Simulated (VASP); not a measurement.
# LaH (R-3m) in VASP: further runs

The runs below take LaH through single point, with PBE.

All numbers are computed with VASP 6.6.1; they aren't measurements. Logs are shortened: lines on timing, memory, paths and dates and some standing lists are left out, and cuts for length are marked.

## Step 1: The cell of the first run

Symmetry: R-3m, No. 166, trigonal system. Conventional cell: a = 3.832 Å, b = 3.832 Å, c = 19.507 Å, α = 90.00°, β = 90.00°, γ = 120.00°. La (site symmetry 3m) has 6 H at 2.42 to 3.26 Å and 1 La at 3.37 Å within 3.4 Å. H (site symmetry 3m) has 6 La at 2.42 to 3.26 Å and 3 H at 2.63 Å within 3.3 Å.

The cell was generated, and may not be a known phase.

## Step 2: Single point, PBE

INCAR reads:

```
SYSTEM = LaH
PREC = Accurate
ENCUT = 520
EDIFF = 1E-6
ISMEAR = 0
SIGMA = 0.2
LREAL = .False.
LASPH = .True.
NELM = 80
ALGO = Normal
ISIF = 2
LWAVE = .False.
LCHARG = .False.
GGA = PE
NBANDS = 20
```

KPOINTS reads:

```
Automatic mesh
0
Gamma
  7 7 7
  0 0 0
```

POSCAR reads:

```
LaH
1.0
    1.9161958669      1.1063161996      6.5023549195
   -1.9161958669      1.1063161996      6.5023549195
    0.0000000000     -2.2126323992      6.5023549195
La H
2 2
Direct
    0.9135839162      0.9135839162      0.9135839162
    0.0864160838      0.0864160838      0.0864160838
    0.6302892941      0.6302892941      0.6302892941
    0.3697107059      0.3697107059      0.3697107059
```

Potentials or basis: VASP PAW PBE potentials, release 64 (La, H).

The run is started by

```
$ cat potpaw_PBE.64/La/POTCAR potpaw_PBE.64/H/POTCAR > POTCAR
$ mpirun -np 1 vasp_std > vasp.out
```

OUTCAR:

```text
SYSTEM = LaH
   PREC = Accurate
   ENCUT = 520
   EDIFF = 1E-6
   ISMEAR = 0
   LREAL = .False.
   LASPH = .True.
   NELM = 80
   ISIF = 2
   GGA = PE

 ion  position               nearest neighbor table
   1  0.914  0.914  0.914-   2 3.37
   2  0.086  0.086  0.086-   1 3.37
   3  0.630  0.630  0.630-
   4  0.370  0.370  0.370-

  LATTYP: Found a trigonal (rhomboedric) cell.
 ALAT       =     6.8685050508
 COS(alpha) =     0.8443370165

  Lattice vectors:

 A1 = (   1.9161958669,   1.1063161996,   6.5023549195)
 A2 = (  -1.9161958669,   1.1063161996,   6.5023549195)
 A3 = (   0.0000000000,  -2.2126323992,   6.5023549195)

Analysis of symmetry for initial positions (statically):
=====================================================================
 Subroutine PRICEL returns:
 Original cell was already a primitive cell.

 Routine SETGRP: Setting up the symmetry group for a
 trigonal (rhombohedral) supercell.

 Subroutine GETGRP returns: Found 12 space group operations
 (whereof 12 operations were pure point group operations)
 out of a pool of 12 trial point group operations.

The static configuration has the point symmetry D_3d.

Analysis of symmetry for dynamics (positions and initial velocities):
=====================================================================
 Subroutine PRICEL returns:
 Original cell was already a primitive cell.

 Routine SETGRP: Setting up the symmetry group for a
 trigonal (rhombohedral) supercell.

 Subroutine GETGRP returns: Found 12 space group operations
 (whereof 12 operations were pure point group operations)
 out of a pool of 12 trial point group operations.

The dynamic configuration has the point symmetry D_3d.

 Subroutine INISYM returns: Found 12 space group operations
 (whereof 12 operations are pure point group operations),
 and found     1 'primitive' translations

----------------------------------------------------------------------------------------

                                     Primitive cell

  volume of cell :      82.7068

  direct lattice vectors                    reciprocal lattice vectors
     1.916195867  1.106316200  6.502354920     0.260933660  0.150650119  0.051263479
    -1.916195867  1.106316200  6.502354920    -0.260933660  0.150650119  0.051263479
     0.000000000 -2.212632399  6.502354920     0.000000000 -0.301300237  0.051263479

  length of vectors
     6.868505051  6.868505051  6.868505051     0.305630131  0.305630131  0.305630131

  position of ions in fractional coordinates (direct lattice)
     0.913583916  0.913583916  0.913583916
     0.086416084  0.086416084  0.086416084
     0.630289294  0.630289294  0.630289294
     0.369710706  0.369710706  0.369710706

  ion indices of the primitive-cell ions
   primitive index   ion index
                 1           1
                 2           2
                 3           3
                 4           4

----------------------------------------------------------------------------------------

 KPOINTS: Automatic mesh

Automatic generation of k-mesh.
 Grid dimensions read from file:
 generate k-points for:    7    7    7

 Generating k-lattice:

  Cartesian coordinates                     Fractional coordinates (reciprocal lattice)
     0.037276237  0.021521446  0.007323354     0.142857143  0.000000000 -0.000000000
    -0.037276237  0.021521446  0.007323354     0.000000000  0.142857143 -0.000000000
     0.000000000 -0.043042891  0.007323354    -0.000000000 -0.000000000  0.142857143

  Length of vectors
     0.043661447  0.043661447  0.043661447

  Shift w.r.t. Gamma in fractional coordinates (k-lattice)
     0.000000000  0.000000000  0.000000000

 Subroutine IBZKPT returns following result:
 ===========================================

 Found     44 irreducible k-points:

 Following reciprocal coordinates:
            Coordinates               Weight
  0.000000  0.000000  0.000000      1.000000
  0.142857 -0.000000  0.000000      6.000000
  0.285714  0.000000  0.000000      6.000000
  0.428571 -0.000000 -0.000000      6.000000
  0.142857  0.142857  0.000000      6.000000
  0.285714  0.142857  0.000000     12.000000
[... 16 lines left out ...]
  0.285714  0.285714  0.142857      6.000000
  0.428571  0.285714  0.142857     12.000000
 [... further k-points ...]
   k-points           NKPTS =     44   k-points in BZ     NKDIM =     44   number of bands    NBANDS=     20
   number of dos      NEDOS =    301   number of ions     NIONS =      4
   total plane-waves  NPLWV = 157464
   dimension x,y,z NGX =    54 NGY =   54 NGZ =   54
   dimension x,y,z NGXF=   108 NGYF=  108 NGZF=  108
   ions per type =               2   2
   NGX,Y,Z   is equivalent  to a cutoff of  13.07, 13.07, 13.07 a.u.
   NGXF,Y,Z  is equivalent  to a cutoff of  26.14, 26.14, 26.14 a.u.
 SYSTEM =  LaH
   PREC   = accura    normal or accurate (medium, high low for compatibility)
   ISTART =      0    job   : 0-new  1-cont  2-samecut
   ICHARG =      2    charge: 1-file 2-atom 10-const
   ISPIN  =      1    spin polarized calculation?
   LNONCOLLINEAR =      F non collinear calculations
   LSORBIT =      F    spin-orbit coupling
   LASPH  =      T    aspherical Exc in radial PAW
   ENCUT  =  520.0 eV  38.22 Ry    6.18 a.u.  12.77 12.77 12.77*2*pi/ulx,y,z
   NELM   =     80;   NELMIN=  2; NELMDL= -5     # of ELM steps
   EDIFF  = 0.1E-05   stopping-criterion for ELM
   LREAL  =      F    real-space projection
   EDIFFG = 0.1E-04   stopping-criterion for IOM
   NSW    =      0    number of steps for IOM
   IBRION =     -1    ionic relax: 0-MD 1-quasi-New 2-CG
   NFREE  =      0    steps in history (QN), initial steepest desc. (CG)
   ISIF   =      2    stress and relaxation
   ISYM   =      2    0-nonsym 1-usesym 2-fastsym
   POTIM  = 0.5000    time-step for ionic-motion
   TEBEG  =    0.0;   TEEND  =   0.0 temperature during run
   PSTRESS=    0.0 pullay stress
   NELECT =      24.0000    total number of electrons
   NUPDOWN=      -1.0000    fix difference up-down
   EMIN   =  10.00;   EMAX   =-10.00  energy-range for DOS
   EFERMI =   0.00;   METHOD = LEGACY
   ISMEAR =     0;   SIGMA  =   0.20  broadening in eV -4-tet -1-fermi 0-gaus
   EFERMI_NEDOS =   21; number of points for ismear=-14 and -15
   IALGO  =     38    algorithm
   IMIX   =      4    mixing-type and parameters
     AMIX     =   0.40;   BMIX     =  1.00
     AMIX_MAG =   1.60;   BMIX_MAG =  1.00
  volume/ion in A,a.u.               =      20.68       139.53
  Fermi-wavevector in a.u.,A,eV,Ry     =   1.083839  2.048159 15.982867  1.174708
  Thomas-Fermi vector in A             =   2.219915
   LORBIT       =      0    0 simple, 1 ext, 2 COOP (PROOUT), +10 PAW based schemes
   GGA     = PE    functional components
   LHFCALC =     F    Hartree Fock is set to
   AEXX    =    0.0000 exact exchange contribution
   IVDW    =     0    specifies the selected vdW correction
   LEPSILON=     F    determine dielectric tensor
   LRPA    =     F    only Hartree local field effects (RPA)
 non-spin polarized calculation
 Gauss-broadening in eV      SIGMA  =   0.20
  energy-cutoff  :      520.00
  volume of cell :       82.71
 maximum number of plane-waves:      2243
 NGX is ok and might be reduce to    54

 number of electron      23.9999999 magnetization

 Free energy of the ion-electron system (eV)
  ---------------------------------------------------
  ext. energy  EPLUGINS =         0.00000000
  ---------------------------------------------------
  free energy    TOTEN  =       -17.16249185 eV

  energy without entropy =      -17.10348063  energy(sigma->0) =      -17.13298624

 E-fermi :   7.1675     XC(G=0):  -9.4767

 val. band max:        7.1344061218   @ k =  -0.4286   0.2857   0.1429
 cond. band min:       7.1935278179   @ k =   0.2857   0.1429   0.0000
 fundamental gap:      0.0591216961
 Fermi energy:         7.1675035248

 k-point     1 :       0.0000    0.0000    0.0000
  band No.  band energies     occupation
      1     -25.8319      2.00000
      2     -25.6531      2.00000
      3     -10.2825      2.00000
      4      -9.0271      2.00000
      5      -9.0271      2.00000
      6      -9.0036      2.00000
[... 12 lines left out ...]
     19       8.9171      0.00000
     20       8.9382      0.00000

 k-point     2 :       0.1429   -0.0000    0.0000
  band No.  band energies     occupation
      1     -25.8084      2.00000
      2     -25.6382      2.00000
      3     -10.2212      2.00000
      4      -9.2632      2.00000
      5      -9.1712      2.00000
      6      -9.0690      2.00000
[... 12 lines left out ...]
     19       8.9067      0.00000
     20       8.9525      0.00000

 k-point     3 :       0.2857    0.0000    0.0000
  band No.  band energies     occupation
      1     -25.7540      2.00000
      2     -25.6051      2.00000
      3     -10.0866      2.00000
      4      -9.7210      2.00000
      5      -9.5112      2.00000
      6      -9.1578      2.00000
[... 12 lines left out ...]
     19       8.8713      0.00000
     20       9.0105      0.00000

 k-point     4 :       0.4286   -0.0000   -0.0000
  band No.  band energies     occupation
      1     -25.7085      2.00000
      2     -25.5793      2.00000
      3     -10.0552      2.00000
      4     -10.0290      2.00000
      5      -9.6958      2.00000
      6      -9.2241      2.00000
[... 429 lines left out ...]
 k-point    23 :       0.2857    0.2857    0.1429
  band No.  band energies     occupation
      1     -25.7880      2.00000
      2     -25.6596      2.00000
      3     -10.0761      2.00000
      4      -9.2788      2.00000
      5      -9.1666      2.00000
      6      -9.1326      2.00000
[... 12 lines left out ...]
     19       8.8052      0.00000
     20       8.9092      0.00000

 k-point    24 :       0.4286    0.2857    0.1429
  band No.  band energies     occupation
      1     -25.7456      2.00000
      2     -25.6390      2.00000
      3      -9.9649      2.00000
      4      -9.5746      2.00000
      5      -9.3983      2.00000
      6      -9.2114      2.00000
[... 12 lines left out ...]
     19       8.9205      0.00000
     20       8.9880      0.00000

 [... further k-points ...]

------------------------ aborting loop because EDIFF is reached ----------------------------------------

  FORCE on cell =-STRESS in cart. coord.  units (eV):
  Direction    XX          YY          ZZ          XY          YZ          ZX
  --------------------------------------------------------------------------------------
  -------------------------------------------------------------------------------------
  Total        0.2009875      0.2009875     -0.1077226      0.0000000      0.0000000      0.0000000
  in kB        3.8934861      3.8934861     -2.0867784      0.0000000      0.0000000      0.0000000
  external PRESSURE =       1.9000646 kB  Pullay stress =       0.0000000 kB

 VOLUME and BASIS-vectors are now :
 -----------------------------------------------------------------------------
  energy-cutoff  :      520.00
  volume of cell :       82.71
      direct lattice vectors                 reciprocal lattice vectors
     1.916195867  1.106316200  6.502354920     0.260933660  0.150650119  0.051263479
    -1.916195867  1.106316200  6.502354920    -0.260933660  0.150650119  0.051263479
     0.000000000 -2.212632399  6.502354920     0.000000000 -0.301300237  0.051263479

 POSITION                                       TOTAL-FORCE (eV/Angst)
 -----------------------------------------------------------------------------------
      0.00000      0.00000     17.82134         0.000000     -0.000000     -0.043502
      0.00000      0.00000      1.68572         0.000000     -0.000000      0.043502
      0.00000      0.00000     12.29509         0.000000      0.000000      0.047219
      0.00000      0.00000      7.21197         0.000000     -0.000000     -0.047219
 -----------------------------------------------------------------------------------
    total drift:                               -0.000000      0.000000      0.000000

  FREE ENERGIE OF THE ION-ELECTRON SYSTEM (eV)
  ---------------------------------------------------
  free  energy   TOTEN  =       -17.1624918534 eV

  energy  without entropy=      -17.1034806349  energy(sigma->0) =      -17.13298624
```

Wall time 2.8 min (1 thread of Intel Xeon 6975P-C (Granite Rapids), shared host); peak memory 0.43 GiB.

Results:

```
Free energy            : -17.1625 eV
Pressure               : 0.2 GPa
Largest force          : 0.047 eV/Å
Band gap on the k mesh : zero (bands 12 and 13 overlap by 0.41 eV)
```

Forces in eV/Å, atoms in the order of the input:
```
La   0.000  0.000 -0.044
La   0.000  0.000  0.044
H    0.000  0.000  0.047
H    0.000  0.000 -0.047
```

Caveat: spin-orbit coupling is left out, which moves the levels of the heavy elements.

## Step 3: Single point, PBE

Edit INCAR of step 2 so:

```diff
@@ -9,3 +9,3 @@
 NELM = 80
-ALGO = Normal
+ALGO = Fast
 ISIF = 2
```

KPOINTS is that of step 2.

POSCAR is that of step 2.

Potentials or basis: VASP PAW PBE potentials, release 64 (La, H).

The run is started by

```
$ cat potpaw_PBE.64/La/POTCAR potpaw_PBE.64/H/POTCAR > POTCAR
$ mpirun -np 1 vasp_std > vasp.out
```

It took 12 min on 1 thread of Oxide Virtual Turin-like, shared host; peak memory 0.41 GiB.

It converged, with:

* Free energy: -17.1625 eV
* Pressure: 0.2 GPa
* Largest force: 0.047 eV/Å
* Band gap on the k mesh: zero (bands 12 and 13 overlap by 0.41 eV)

Forces in eV/Å, atoms in the order of the input:
```
La   0.000  0.000 -0.046
La   0.000  0.000  0.046
H    0.000  0.000  0.047
H    0.000  0.000 -0.047
```

Stress tensor (GPa, compression positive):
```
 0.41  0.00  0.00
 0.00  0.41  0.00
 0.00  0.00 -0.20
```

Levels at points of the mesh, in eV from the Fermi level:
| k point | band 8 | band 9 | band 10 | band 11 | band 12 | band 13 | band 14 | band 15 | band 16 | band 17 |
| --- | --- | --- | --- | --- | --- | --- | --- | --- | --- | --- |
| (0.00, 0.00, 0.00) | -16.01 | -5.81 | -3.31 | -0.59 | 0.29 | 0.43 | 1.15 | 1.15 | 1.35 | 1.47 |

Caveat: spin-orbit coupling is left out, which moves the levels of the heavy elements.

The gap in the log of VASP goes by the Fermi energy; the results here count the filled bands.